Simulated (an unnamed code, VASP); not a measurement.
## One calculation of AlCu, two programs

The input POSCAR:

```
AlCu
1.0
    0.0000000000      2.0463573376      2.0463573376
    2.0463573376      0.0000000000      2.0463573376
    2.0463573376      2.0463573376      0.0000000000
Cu Al
1 1
Direct
    0.0000000000      0.0000000000      0.0000000000
    0.5000000000      0.5000000000      0.5000000000
```

The input INCAR.step1:

```
SYSTEM = AlCu
  PREC = Accurate
  ENCUT = 520
  ISMEAR = -1
  SIGMA = 0.08
  LREAL = .False.
  LASPH = .True.
  NELM = 80
  NBANDS = 14
  GGA = PE
  ALGO = Normal
  EDIFF = 1E-4
  LWAVE = .True.
  LCHARG = .False.
```

File INCAR.step2:

```
SYSTEM = AlCu
  PREC = Accurate
  ENCUT = 520
  EDIFF = 1E-6
  ISMEAR = -1
  SIGMA = 0.08
  LREAL = .False.
  LASPH = .True.
  NELM = 80
  ALGO = Normal
  ISIF = 2
  LWAVE = .False.
  LCHARG = .False.
  METAGGA = R2SCAN
  LMIXTAU = .True.
  NBANDS = 14
  ISTART = 1
```

Contents of KPOINTS:

```
Automatic mesh
0
Gamma
  13 13 13
  0 0 0
```

Input for the unnamed code:

```yaml
crystal:
  lattice:
    - [0.0, 2.0463573376, 2.0463573376]
    - [2.0463573376, 0.0, 2.0463573376]
    - [2.0463573376, 2.0463573376, 0.0]
  atoms:
    - { symbol: Cu, position: [0.0, 0.0, 0.0] }
    - { symbol: Al, position: [0.5, 0.5, 0.5] }
kpoints:
  mp_grid: { grid: [13, 13, 13] }
  band_path:
    path:
      - [0.0, 0.0, 0.0]
      - [0.5, 0.0, 0.5]
      - [0.625, 0.25, 0.625]
      - [0.375, 0.375, 0.75]
      - [0.0, 0.0, 0.0]
      - [0.5, 0.5, 0.5]
      - [0.5, 0.25, 0.75]
      - [0.5, 0.0, 0.5]
    npoints: 8
scf:
  occupations: { method: fermi_dirac, width: 0.08 }
hamiltonian:
  xc: r2scan
  pseudopotentials: { kind: paw }
output:
  forces: true
  stress: true
  eigenvalues: true
  populations: true
  dos: { projected: true, de: 0.2, e_range: [-14, 8] }
  write_density: true
  write_potential: true
  elf: true
  volumetric_format: npy
```

Change from the starting cell: volume scaled by 0.55, PAW files.

Alike in both runs: task single point; functional r2SCAN; k mesh 13 × 13 × 13; occupations fermi-dirac, width 0.08 eV; no spin polarisation.

```csv
,VASP,unnamed code
version,VASP 6.6.1,unnamed code
potentials or method,"VASP PAW PBE potentials, release 64 (Cu, Al)","PAW with the unnamed code's default frozen-core files, scalar-relativistic"
plane-wave cutoff (eV),520,500
valence electrons in the cell,14,22
```

|  | VASP | unnamed code | unnamed code less VASP |
| --- | --- | --- | --- |
| pressure (GPa) | 192.0 | 191.8 | -0.14 |

VASP's potentials were made for PBE, not for r2SCAN. Both programs put the cell under a high pressure, so it lies far from rest at this level. VASP's potentials hold 14 valence electrons a cell and the unnamed code's 22, so a difference there can come from the potentials and not from the codes.

Noted on VASP's run: the cell as given lies far from equilibrium.

Cost of the runs:

|  | unnamed code | VASP |
| --- | --- | --- |
| wall time | 5.1 s | not given |
| run on | 1 thread | 1 core |
| processor | Arm Neoverse V2 | Intel Xeon 6975P-C (Granite Rapids) |
| launch command | `dft run input.yaml --threads 1 --pin off --max-ram 2048MiB --backend cpu --events-out ev --progress --plain --runs-dir out` | `mpirun -np 1 vasp_std > vasp.out` |

Each run was timed once on a host shared with other jobs, which can slow it. A run may also have computed things that aren't shown. The unnamed code was a development build. These times show the scale of the cost.
